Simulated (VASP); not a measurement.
Wanted: the native input for a VASP 6.6.1 run.

- Task: single point
- Functional: PBE
- Dispersion: D3(BJ)
- Potentials or basis: VASP PAW PBE potentials, release 64 (O, Sr_sv, Se)
- Cutoff: 600 eV
- k mesh: 4 × 4 × 4
- Occupations: gaussian, width 0.01 eV
- Spin: no spin polarisation
- Dipole correction: no
- Further INCAR settings: ALGO = Normal; EDIFF = 1e-06; NBANDS = 24

The structure of Sr2SeO lies in POSCAR:

```
Sr2SeO
1.0
    4.1315931181      0.0000000000      0.0000000000
    0.0000000000      4.1315931181      0.0000000000
    0.0000000000      0.0000000000      5.8507434921
O Sr Se
1 2 1
Direct
    0.0000000000      0.0000000000      0.0000000000
    0.0000000000      0.0000000000      0.5000000000
    0.5000000000      0.5000000000      0.0000000000
    0.5000000000      0.5000000000      0.5000000000
```

The input as run:

INCAR

```
SYSTEM = Sr2SeO
PREC = Accurate
ENCUT = 600
EDIFF = 1E-6
ISMEAR = 0
SIGMA = 0.01
LREAL = .FALSE.
LASPH = .TRUE.
NELM = 120
ALGO = Normal
ISIF = 2
LWAVE = .FALSE.
LCHARG = .TRUE.
GGA = PE
IVDW = 12
LELF = .TRUE.
LVHAR = .TRUE.
NBANDS = 24
GGA_COMPAT = .FALSE.
```

KPOINTS

```
regular mesh
0
G
  4 4 4
  0 0 0
```

Potentials or basis: VASP PAW PBE potentials, release 64 (O, Sr_sv, Se).

Launch:

```sh
$ cat potpaw_PBE.64/O/POTCAR potpaw_PBE.64/Sr_sv/POTCAR potpaw_PBE.64/Se/POTCAR > POTCAR
$ mpirun -np 1 vasp_std > vasp.out
```

Results of the run:

The pressure is -0.7 GPa and the band gap on the k mesh is 1.97 eV. The dispersion energy per atom is -0.264 eV.

Run time: 86 s on 1 thread of Intel Xeon 8481C, on a shared host, peak memory 0.27 GiB.
